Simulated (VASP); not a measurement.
Be3CdO4:

```
Be Cd O
1.0
     4.56000    0.00000    0.00000
    -2.28000    3.94908    0.00000
     0.00000    0.00000    8.60000
Be Cd O
6 2 8
Direct
  0.00000 0.00000 0.00000
  0.66667 0.33333 0.93800
  0.33333 0.66667 0.06200
  0.00000 0.00000 0.50000
  0.33333 0.66667 0.43800
  0.66667 0.33333 0.56200
  0.33333 0.66667 0.75000
  0.66667 0.33333 0.25000
  0.66495 0.66495 0.00000
  0.00000 0.33505 0.00000
  0.33505 0.00000 0.00000
  0.66495 0.66495 0.50000
  0.00000 0.33505 0.50000
  0.33505 0.00000 0.50000
  0.66667 0.33333 0.75000
  0.33333 0.66667 0.25000
```

| Quantity | Value |
| --- | --- |
| Program | VASP 6.6.1 |
| Task | relaxation of cell and atoms |
| Functional | PBE |
| Potentials or basis | VASP PAW PBE potentials, release 64 (Be, Cd, O) |
| Cutoff | 600 eV |
| k mesh | 3 × 3 × 2 |
| Occupations | gaussian, width 0.15 eV |
| Spin | no spin polarisation |

At the start: pressure 4.1 GPa; volume 9.68 Å³/atom.

Question: Where does the relaxation end?

Answer: Over 4 steps the energy falls by 13.8 meV/atom and the volume is 9.97 Å³/atom (+3.0 %); space group P-62c (No. 190, to 0.1 Å) before and after.

The path:
```csv
step,energy change (eV),largest force (eV/Å),pressure (GPa),volume (Å³)
1,0.0000,1.1907,4.06,154.87
2,-0.2084,0.2499,-0.83,160.42
3,-0.2095,0.2171,-0.53,160.03
4,-0.2204,0.0336,-0.15,159.55
```

Final structure:
```
Be Cd O
1.0
     4.58408    0.00000    0.00000
    -2.29204    3.96993    0.00000
     0.00000    0.00000    8.76696
Be Cd O
6 2 8
Cartesian
  0.0000 0.0000 0.0000
  2.2920 1.3233 8.1608
  0.0000 2.6466 0.6062
  0.0000 0.0000 4.3835
  0.0000 2.6466 3.7773
  2.2920 1.3233 4.9896
  0.0000 2.6466 6.5752
  2.2920 1.3233 2.1917
  1.5250 2.6413 0.0000
  -0.7671 1.3286 0.0000
  1.5341 0.0000 0.0000
  1.5250 2.6413 4.3835
  -0.7671 1.3286 4.3835
  1.5341 0.0000 4.3835
  2.2920 1.3233 6.5752
  0.0000 2.6466 2.1917
```

Caveat: the k points lie up to 0.53 Å⁻¹ apart in the final cell; the relaxation stopped at a loose force limit of 0.08 eV/Å, so its end isn't a converged minimum.

The PBE cell relaxation behind this (16 atoms in its input) took 15 min (wall time) on one MPI rank of AMD EPYC 7571. The command was `mpirun -np 1 vasp_std > vasp.out`. The host was shared, so the time is rough.
